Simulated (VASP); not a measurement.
A run of VASP 6.6.1 is set up as follows.

File INCAR:

```
SYSTEM = Cu
ALGO = Normal ; EDIFF = 1E-6
EDIFFG = -0.005 ; ENCUT = 600
GGA = PS ; IBRION = 2
ISIF = 3 ; ISMEAR = 0
LASPH = .True. ; LCHARG = .False.
LREAL = .False. ; LWAVE = .False.
NELM = 100 ; NSW = 100
PREC = Accurate ; SIGMA = 0.1
```

KPOINTS

```
k-points
0
Gamma
  20 20 20
  0 0 0
```

Contents of POSCAR:

```
Cu
1.0
   -1.4427933200      1.4427933200      1.3760814500
    1.4427933200     -1.4427933200      1.3760814500
    1.4427933200      1.4427933200     -1.3760814500
Cu
1
Direct
    0.0000000000      0.0000000000      0.0000000000
```

Potentials or basis: VASP PAW PBE potentials, release 64 (Cu).

Run with:

```bash
$ cat potpaw_PBE.64/Cu/POTCAR > POTCAR
$ mpirun -np 1 vasp_std > vasp.out
```

Question: Predict the space group after relaxing (to 0.1 Å).

Answer: I4/mmm (No. 139).

Question: Predict the relaxed cell.

Answer: a = 2.459 Å, b = 2.459 Å, c = 2.459 Å, α = 107.88°, β = 107.88°, γ = 112.71°.

Question: Predict the band gap on the k mesh.

Answer: Zero (an odd number of electrons rules out a gap without spin polarisation).

Final structure:
```cif
data_structure
_symmetry_space_group_name_H-M 'P 1'
_symmetry_Int_Tables_number 1
_cell_length_a 2.4589
_cell_length_b 2.4589
_cell_length_c 2.4589
_cell_angle_alpha 107.877
_cell_angle_beta 107.877
_cell_angle_gamma 112.709
_cell_volume 11.42
loop_
_atom_site_label
_atom_site_type_symbol
_atom_site_fract_x
_atom_site_fract_y
_atom_site_fract_z
_atom_site_occupancy
Cu1 Cu 0.00000 0.00000 0.00000 1
```

Timing: the PBEsol cell relaxation behind this took 1.8 min of wall time on one MPI rank of Intel Xeon 6975P-C (Granite Rapids). The host was shared, so the time is rough.
